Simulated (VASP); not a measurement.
Wanted: the native input for a VASP 6.6.1 run.

* Task: single point
* Functional: PBE
* Potentials or basis: VASP PAW PBE potentials, release 64 (Rb_sv, Zr_sv, H)
* Cutoff: 500 eV
* k mesh: 3 × 3 × 3
* Occupations: gaussian, width 0.15 eV
* Spin: no spin polarisation
* Dipole correction: no
* Further INCAR settings: ALGO = Normal; EDIFF = 1e-06; NBANDS = 26

The structure of Rb2ZrH4 lies in POSCAR:

```
Rb2ZrH4
1.0
    3.5302640310      0.0000000000      0.0000000000
    0.0000000000      1.7522467785     10.6160375785
    0.0000000000     -1.7522467785     10.6160375785
Rb Zr H
2 1 4
Direct
    0.5000000000      0.8744411891      0.8744411891
    0.0000000000      0.0504565374      0.0504565374
    0.5000000000      0.7037107229      0.7037107229
    0.5000000000      0.6115054096      0.6115054096
    0.0000000000      0.4407307528      0.4407307528
    0.5000000000      0.2532026491      0.2532026491
    0.0000000000      0.7519567091      0.7519567091
```

The cell was generated, and may not be a known phase.

The input as run:

INCAR

```
PREC = Accurate ; ENCUT = 500
EDIFF = 1E-6 ; ISMEAR = 0
SIGMA = 0.15 ; LREAL = F
LASPH = T ; NELM = 120
ALGO = Normal ; ISIF = 2
LWAVE = F ; LCHARG = F
GGA = PE ; NBANDS = 26
GGA_COMPAT = F
```

KPOINTS

```
Automatic mesh
0
Gamma
  3 3 3
```

Potentials or basis: VASP PAW PBE potentials, release 64 (Rb_sv, Zr_sv, H).

The run is started by

```bash
$ cat potpaw_PBE.64/Rb_sv/POTCAR potpaw_PBE.64/Zr_sv/POTCAR potpaw_PBE.64/H/POTCAR > POTCAR
$ mpirun -np 1 vasp_std > vasp.out
```

Results of the run:

The pressure is -0.2 GPa and the largest force is 0.045 eV/Å. The band gap on the k mesh is 0.73 eV (least direct gap 0.76 eV).

Caveat: the k points lie up to 0.61 Å⁻¹ apart.

It took 71 s on 1 thread of Intel Xeon 8481C, on a shared host, peak memory 0.39 GiB.
